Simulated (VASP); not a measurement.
Set up this calculation in VASP 6.6.1, as the native input.

* Task: single point
* Functional: PBE
* Potentials or basis: VASP PAW PBE potentials, release 64 (Be)
* Cutoff: 520 eV
* k mesh: 1 × 1 × 1
* Occupations: fermi-dirac, width 0.1 eV
* Spin: no spin polarisation
* Dipole correction: no
* Further INCAR settings: ALGO = Normal; EDIFF = 1e-06; NBANDS = 7

The structure of Be lies in POSCAR:

```
Be
1.0
    8.0000000000      0.0000000000      0.0000000000
    0.0000000000      8.3000000000      0.0000000000
    0.0000000000      0.0000000000      8.6000000000
Be
1
Direct
    0.5027661800      0.5025635800      0.4992339100
```

The input as run:

INCAR

```
ALGO = Normal ; EDIFF = 1E-6
ENCUT = 520 ; GGA = PE
GGA_COMPAT = False ; ISIF = 2
ISMEAR = -1 ; LASPH = True
LCHARG = False ; LREAL = False
LWAVE = False ; NBANDS = 7
NELM = 120 ; PREC = Accurate
SIGMA = 0.1
```

KPOINTS

```
k-points
0
Gamma
  1 1 1
```

Potentials or basis: VASP PAW PBE potentials, release 64 (Be).

Launch:

```console
$ cat potpaw_PBE.64/Be/POTCAR > POTCAR
$ mpirun -np 1 vasp_gam > vasp.out
```

It gave:

The gap between the frontier levels is 3.63 eV.

It took 16 s on 1 thread of Intel(R) Xeon(R) Platinum 8488C (Sapphire Rapids), with other jobs on the host, peak memory 0.48 GiB.
